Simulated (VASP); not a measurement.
# SiGe3 (P-4m2) in VASP: notebook

SiGe3 is run at these levels: r2SCAN; tasks: single point.

All numbers are computed with VASP 6.6.1; they aren't measurements. Logs are shortened: lines on timing, memory, paths and dates and some standing lists are left out, and cuts for length are marked.

**1. The cell of the first run**

It takes space group P-4m2 (No. 115, tetragonal). The conventional cell has a = 4.048 Å, b = 4.048 Å, c = 5.704 Å, α = 90.00°, β = 90.00°, γ = 90.00°. Si (site symmetry -4m2) has 4 Ge at 2.46 Å within 3.2 Å. Ge (site symmetry 2mm) has 2 Si at 2.46 Å and 2 Ge at 2.49 Å within 3.2 Å. Within 3.3 Å of Ge (site symmetry -4m2) lie 4 Ge at 2.49 Å.

**2. Single point, r2SCAN (23.36 Å³/atom)**

Input file POSCAR:

```
SiGe3
1.0
    4.0477687992      0.0000000000      0.0000000000
    0.0000000000      4.0477687992      0.0000000000
    0.0000000000      0.0000000000      5.7036679469
Si Ge
1 3
Direct
    0.0000000000      0.0000000000      0.0000000000
    0.0000000000      0.5000000000      0.2442925744
    0.5000000000      0.5000000000      0.5000000000
    0.5000000000      0.0000000000      0.7557074256
```

Input file INCAR.step1:

```
SYSTEM = SiGe3
PREC = Accurate ; ENCUT = 520
ISMEAR = 0 ; SIGMA = 0.01
LREAL = .False. ; LASPH = .True.
NELM = 80 ; NBANDS = 31
GGA = PE ; ALGO = Normal
EDIFF = 1E-4 ; LWAVE = .True.
LCHARG = .False.
```

Input file INCAR.step2:

```
SYSTEM = SiGe3
PREC = Accurate ; ENCUT = 520
EDIFF = 1E-7 ; ISMEAR = 0
SIGMA = 0.01 ; LREAL = .False.
LASPH = .True. ; NELM = 80
ALGO = Normal ; ISIF = 2
LWAVE = .False. ; LCHARG = .False.
METAGGA = R2SCAN ; LMIXTAU = .True.
NBANDS = 31 ; ISTART = 1
```

Input file KPOINTS:

```
Automatic mesh
0
Gamma
  6 6 4
  0 0 0
```

Potentials or basis: VASP PAW PBE potentials, release 64 (Si, Ge_d).

On the command line:

```
cat potpaw_PBE.64/Si/POTCAR potpaw_PBE.64/Ge_d/POTCAR > POTCAR
cp INCAR.step1 INCAR
mpirun -np 1 vasp_std > vasp.out
cp INCAR.step2 INCAR
mpirun -np 1 vasp_std > vasp.out
```

OUTCAR:

```text
SYSTEM = SiGe3
   PREC = Accurate
   ENCUT = 520
   EDIFF = 1E-7
   ISMEAR = 0
   LREAL = .False.
   LASPH = .True.
   NELM = 80
   ISIF = 2
   METAGGA = R2SCAN
   ISTART = 1

 ion  position               nearest neighbor table
   1  0.000  0.000  0.000-   2 2.46   4 2.46   2 2.46   4 2.46
   2  0.000  0.500  0.244-   1 2.46   1 2.46   3 2.49   3 2.49
   3  0.500  0.500  0.500-   2 2.49   4 2.49   4 2.49   2 2.49
   4  0.500  0.000  0.756-   1 2.46   1 2.46   3 2.49   3 2.49

  LATTYP: Found a simple tetragonal cell.
 ALAT       =     4.0477687992
 C/A-ratio  =     1.4090893601

  Lattice vectors:

 A1 = (   4.0477687992,   0.0000000000,   0.0000000000)
 A2 = (   0.0000000000,   4.0477687992,   0.0000000000)
 A3 = (   0.0000000000,   0.0000000000,   5.7036679469)

Analysis of symmetry for initial positions (statically):
=====================================================================
 Subroutine PRICEL returns:
 Original cell was already a primitive cell.

 Routine SETGRP: Setting up the symmetry group for a
 simple tetragonal supercell.

 Subroutine GETGRP returns: Found  8 space group operations
 (whereof  8 operations were pure point group operations)
 out of a pool of 16 trial point group operations.

The static configuration has the point symmetry D_2d.

Analysis of symmetry for dynamics (positions and initial velocities):
=====================================================================
 Subroutine PRICEL returns:
 Original cell was already a primitive cell.

 Routine SETGRP: Setting up the symmetry group for a
 simple tetragonal supercell.

 Subroutine GETGRP returns: Found  8 space group operations
 (whereof  8 operations were pure point group operations)
 out of a pool of 16 trial point group operations.

The dynamic configuration has the point symmetry D_2d.

 Subroutine INISYM returns: Found  8 space group operations
 (whereof  8 operations are pure point group operations),
 and found     1 'primitive' translations

----------------------------------------------------------------------------------------

                                     Primitive cell

  volume of cell :      93.4514

  direct lattice vectors                    reciprocal lattice vectors
     4.047768799  0.000000000  0.000000000     0.247049683  0.000000000  0.000000000
     0.000000000  4.047768799  0.000000000     0.000000000  0.247049683  0.000000000
     0.000000000  0.000000000  5.703667947     0.000000000  0.000000000  0.175325774

  length of vectors
     4.047768799  4.047768799  5.703667947     0.247049683  0.247049683  0.175325774

  position of ions in fractional coordinates (direct lattice)
     0.000000000  0.000000000  0.000000000
     0.000000000  0.500000000  0.244292574
     0.500000000  0.500000000  0.500000000
     0.500000000  0.000000000  0.755707426

  ion indices of the primitive-cell ions
   primitive index   ion index
                 1           1
                 2           2
                 3           3
                 4           4

----------------------------------------------------------------------------------------

 KPOINTS: Automatic mesh

Automatic generation of k-mesh.
 Grid dimensions read from file:
 generate k-points for:    6    6    4

 Generating k-lattice:

  Cartesian coordinates                     Fractional coordinates (reciprocal lattice)
     0.041174947  0.000000000  0.000000000     0.166666667  0.000000000  0.000000000
     0.000000000  0.041174947  0.000000000     0.000000000  0.166666667  0.000000000
     0.000000000  0.000000000  0.043831444     0.000000000  0.000000000  0.250000000

  Length of vectors
     0.041174947  0.041174947  0.043831444

  Shift w.r.t. Gamma in fractional coordinates (k-lattice)
     0.000000000  0.000000000  0.000000000

 Subroutine IBZKPT returns following result:
 ===========================================

 Found     30 irreducible k-points:

 Following reciprocal coordinates:
            Coordinates               Weight
  0.000000  0.000000  0.000000      1.000000
  0.166667  0.000000  0.000000      4.000000
  0.333333  0.000000  0.000000      4.000000
  0.500000  0.000000  0.000000      2.000000
  0.166667  0.166667  0.000000      4.000000
  0.333333  0.166667  0.000000      8.000000
[... 16 lines left out ...]
  0.333333  0.000000  0.500000      4.000000
  0.500000  0.000000  0.500000      2.000000
 [... further k-points ...]
   k-points           NKPTS =     30   k-points in BZ     NKDIM =     30   number of bands    NBANDS=     31
   number of dos      NEDOS =    301   number of ions     NIONS =      4
   total plane-waves  NPLWV =  37800
   dimension x,y,z NGX =    30 NGY =   30 NGZ =   42
   dimension x,y,z NGXF=    60 NGYF=   60 NGZF=   84
   ions per type =               1   3
   NGX,Y,Z   is equivalent  to a cutoff of  12.32, 12.32, 12.24 a.u.
   NGXF,Y,Z  is equivalent  to a cutoff of  24.64, 24.64, 24.48 a.u.
 SYSTEM =  SiGe3
   PREC   = accura    normal or accurate (medium, high low for compatibility)
   ISTART =      1    job   : 0-new  1-cont  2-samecut
   ICHARG =      0    charge: 1-file 2-atom 10-const
   ISPIN  =      1    spin polarized calculation?
   LNONCOLLINEAR =      F non collinear calculations
   LSORBIT =      F    spin-orbit coupling
   LASPH  =      T    aspherical Exc in radial PAW
   ENCUT  =  520.0 eV  38.22 Ry    6.18 a.u.   7.53  7.53 10.61*2*pi/ulx,y,z
   NELM   =     80;   NELMIN=  2; NELMDL=  0     # of ELM steps
   EDIFF  = 0.1E-06   stopping-criterion for ELM
   LREAL  =      F    real-space projection
   EDIFFG = 0.1E-05   stopping-criterion for IOM
   NSW    =      0    number of steps for IOM
   IBRION =     -1    ionic relax: 0-MD 1-quasi-New 2-CG
   NFREE  =      0    steps in history (QN), initial steepest desc. (CG)
   ISIF   =      2    stress and relaxation
   ISYM   =      2    0-nonsym 1-usesym 2-fastsym
   POTIM  = 0.5000    time-step for ionic-motion
   TEBEG  =    0.0;   TEEND  =   0.0 temperature during run
   PSTRESS=    0.0 pullay stress
   NELECT =      46.0000    total number of electrons
   NUPDOWN=      -1.0000    fix difference up-down
   EMIN   =  10.00;   EMAX   =-10.00  energy-range for DOS
   EFERMI =   0.00;   METHOD = LEGACY
   ISMEAR =     0;   SIGMA  =   0.01  broadening in eV -4-tet -1-fermi 0-gaus
   EFERMI_NEDOS =   21; number of points for ismear=-14 and -15
   IALGO  =     38    algorithm
   IMIX   =      4    mixing-type and parameters
     AMIX     =   0.40;   BMIX     =  1.00
     AMIX_MAG =   1.60;   BMIX_MAG =  1.00
  volume/ion in A,a.u.               =      23.36       157.66
  Fermi-wavevector in a.u.,A,eV,Ry     =   1.292604  2.442668 22.732963  1.670826
  Thomas-Fermi vector in A             =   2.424302
   LORBIT       =      0    0 simple, 1 ext, 2 COOP (PROOUT), +10 PAW based schemes
   METAGGA = R2SCAN    functional components
   LHFCALC =     F    Hartree Fock is set to
   AEXX    =    0.0000 exact exchange contribution
   IVDW    =     0    specifies the selected vdW correction
   LEPSILON=     F    determine dielectric tensor
   LRPA    =     F    only Hartree local field effects (RPA)
 non-spin polarized calculation
 Gauss-broadening in eV      SIGMA  =   0.01
  energy-cutoff  :      520.00
  volume of cell :       93.45
 maximum number of plane-waves:      2566
   NGX = 15   NGY = 15   NGZ = 21

 number of electron      45.9999945 magnetization

 Free energy of the ion-electron system (eV)
  ---------------------------------------------------
  ext. energy  EPLUGINS =         0.00000000
  ---------------------------------------------------
  free energy    TOTEN  =       -50.26084696 eV

  energy without entropy =      -50.26084696  energy(sigma->0) =      -50.26084696

 E-fermi :   4.5255     XC(G=0): -10.3054

 val. band max:        4.4297556607   @ k =   0.0000   0.0000   0.0000
 cond. band min:       4.7928364531   @ k =   0.5000   0.0000   0.5000
 fundamental gap:      0.3630807924
 Fermi energy:         4.5255085031

 k-point     1 :       0.0000    0.0000    0.0000
  band No.  band energies     occupation
      1     -20.8661      2.00000
      2     -20.8661      2.00000
      3     -20.8222      2.00000
      4     -20.8069      2.00000
      5     -20.7774      2.00000
      6     -20.7059      2.00000
[... 23 lines left out ...]
     30      11.6727      0.00000
     31      13.5121      0.00000

 k-point     2 :       0.1667    0.0000    0.0000
  band No.  band energies     occupation
      1     -20.8699      2.00000
      2     -20.8673      2.00000
      3     -20.8220      2.00000
      4     -20.7952      2.00000
      5     -20.7771      2.00000
      6     -20.7065      2.00000
[... 23 lines left out ...]
     30      12.3136      0.00000
     31      12.6270      0.00000

 k-point     3 :       0.3333    0.0000    0.0000
  band No.  band energies     occupation
      1     -20.8694      2.00000
      2     -20.8661      2.00000
      3     -20.8288      2.00000
      4     -20.7811      2.00000
      5     -20.7766      2.00000
      6     -20.7076      2.00000
[... 23 lines left out ...]
     30      10.8941      0.00000
     31      11.1995      0.00000

 k-point     4 :       0.5000    0.0000    0.0000
  band No.  band energies     occupation
      1     -20.8705      2.00000
      2     -20.8550      2.00000
      3     -20.8403      2.00000
      4     -20.7786      2.00000
      5     -20.7765      2.00000
      6     -20.7081      2.00000
[... 635 lines left out ...]
     30       9.7696      0.00000
     31       9.8948      0.00000

 k-point    23 :       0.3333    0.0000    0.5000
  band No.  band energies     occupation
      1     -20.8687      2.00000
      2     -20.8659      2.00000
      3     -20.8292      2.00000
      4     -20.7814      2.00000
      5     -20.7781      2.00000
      6     -20.7070      2.00000
[... 23 lines left out ...]
     30      11.3785      0.00000
     31      11.8886      0.00000

 k-point    24 :       0.5000    0.0000    0.5000
  band No.  band energies     occupation
      1     -20.8695      2.00000
      2     -20.8545      2.00000
      3     -20.8408      2.00000
      4     -20.7788      2.00000
      5     -20.7785      2.00000
      6     -20.7083      2.00000
[... 23 lines left out ...]
     30      12.0559      0.00000
     31      12.2750      0.00000

 [... further k-points ...]

------------------------ aborting loop because EDIFF is reached ----------------------------------------

  FORCE on cell =-STRESS in cart. coord.  units (eV):
  Direction    XX          YY          ZZ          XY          YZ          ZX
  --------------------------------------------------------------------------------------
  -------------------------------------------------------------------------------------
  Total       -2.3338017     -2.3338017     -2.3189197      0.0000000      0.0000000      0.0000000
  in kB      -40.0118756    -40.0118756    -39.7567308      0.0000000      0.0000000      0.0000000
  external PRESSURE =     -39.9268273 kB  Pullay stress =       0.0000000 kB

 VOLUME and BASIS-vectors are now :
 -----------------------------------------------------------------------------
  energy-cutoff  :      520.00
  volume of cell :       93.45
      direct lattice vectors                 reciprocal lattice vectors
     4.047768799  0.000000000  0.000000000     0.247049683  0.000000000  0.000000000
     0.000000000  4.047768799  0.000000000     0.000000000  0.247049683  0.000000000
     0.000000000  0.000000000  5.703667947     0.000000000  0.000000000  0.175325774

 POSITION                                       TOTAL-FORCE (eV/Angst)
 -----------------------------------------------------------------------------------
      0.00000      0.00000      0.00000         0.000000     -0.000000      0.000000
      0.00000      2.02388      1.39336         0.000000     -0.000000     -0.006407
      2.02388      2.02388      2.85183         0.000000      0.000000      0.000000
      2.02388      0.00000      4.31030         0.000000     -0.000000      0.006407
 -----------------------------------------------------------------------------------
    total drift:                                0.000000      0.000000     -0.000000

  FREE ENERGIE OF THE ION-ELECTRON SYSTEM (eV)
  ---------------------------------------------------
  free  energy   TOTEN  =       -50.2608469643 eV

  energy  without entropy=      -50.2608469643  energy(sigma->0) =      -50.26084696
```

Run time: 4.4 min. Hardware: 1 thread of Intel Xeon Platinum 8259CL at 2.50GHz (Skylake/Cascade Lake), shared host; peak memory 0.23 GiB.

Results:

* Free energy: -50.2608 eV
* Pressure: -4.0 GPa
* Largest force: 0.006 eV/Å
* Band gap on the k mesh: 0.36 eV (least direct gap 0.60 eV)

Forces on the atoms (eV/Å):
```
Si   0.000  0.000  0.000
Ge   0.000  0.000 -0.006
Ge   0.000  0.000  0.000
Ge   0.000  0.000  0.006
```

Caveat: the cell stands under tension; the PAW data sets were made with another functional, which shifts forces and pressure a little.

**3. Single point, r2SCAN**

This run uses another cell than the first one, of 22.04 Å³/atom.

Input file POSCAR:

```
SiGe3
1.0
    3.9699077043      0.0000000000      0.0000000000
    0.0000000000      3.9699077043      0.0000000000
    0.0000000000      0.0000000000      5.5939547066
Si Ge
1 3
Direct
    0.0000000000      0.0000000000      0.0000000000
    0.0000000000      0.5000000000      0.2442925744
    0.5000000000      0.5000000000      0.5000000000
    0.5000000000      0.0000000000      0.7557074256
```

INCAR.step1: that of step 2 with these lines changed.

```diff
@@ -4,3 +4,3 @@
 LREAL = .False. ; LASPH = .True.
-NELM = 80 ; NBANDS = 31
+NELM = 60 ; NBANDS = 31
 GGA = PE ; ALGO = Normal
```

Input file INCAR.step2:

```
SYSTEM = SiGe3
PREC = Accurate ; ENCUT = 520
EDIFF = 1E-6 ; ISMEAR = 0
SIGMA = 0.01 ; LREAL = .False.
LASPH = .True. ; NELM = 60
ALGO = Normal ; ISIF = 2
LWAVE = .False. ; LCHARG = .True.
METAGGA = R2SCAN ; LMIXTAU = .True.
LELF = .True. ; LVHAR = .True.
NBANDS = 31 ; ISTART = 1
```

Input file KPOINTS:

```
Automatic mesh
0
Gamma
  6 6 6
  0 0 0
```

Potentials or basis: VASP PAW PBE potentials, release 64 (Si, Ge_d).

On the command line:

```
cat potpaw_PBE.64/Si/POTCAR potpaw_PBE.64/Ge_d/POTCAR > POTCAR
cp INCAR.step1 INCAR
mpirun -np 1 vasp_std > vasp.out
cp INCAR.step2 INCAR
mpirun -np 1 vasp_std > vasp.out
```

Wall time 4.8 min (1 thread of Intel Xeon Platinum 8259CL at 2.50GHz (Skylake/Cascade Lake), shared host); peak memory 0.25 GiB.

It converged, with:

```
Free energy            : -50.3295 eV
Pressure               : 0.0 GPa
Largest force          : 0.011 eV/Å
Band gap on the k mesh : 0.55 eV (least direct gap 0.90 eV)
```

Forces on the atoms (eV/Å):
```
Si   0.000  0.000  0.000
Ge   0.000  0.000 -0.011
Ge   0.000  0.000  0.000
Ge   0.000  0.000  0.011
```

Levels at points of the mesh, in eV from the valence-band top:
```tsv
k point	band 21	band 22	band 23	band 24	band 25	band 26
(0.00, 0.00, 0.00)	-0.03	0.00	0.00	0.90	0.94	1.32
(0.50, 0.00, 0.00)	-3.91	-1.72	-1.41	2.21	2.53	4.96
(0.50, 0.50, 0.00)	-3.16	-3.16	-3.08	0.72	0.92	0.92
(0.00, 0.00, 0.50)	-2.26	-1.97	-1.97	1.01	1.42	3.17
(0.50, 0.00, 0.50)	-1.44	-1.39	-1.27	0.55	1.04	3.67
(0.50, 0.50, 0.50)	-4.03	-4.01	-4.01	4.67	4.67	4.84
```

Caveat: the PAW data sets were made with another functional, which shifts forces and pressure a little. A k mesh can miss the band edges.
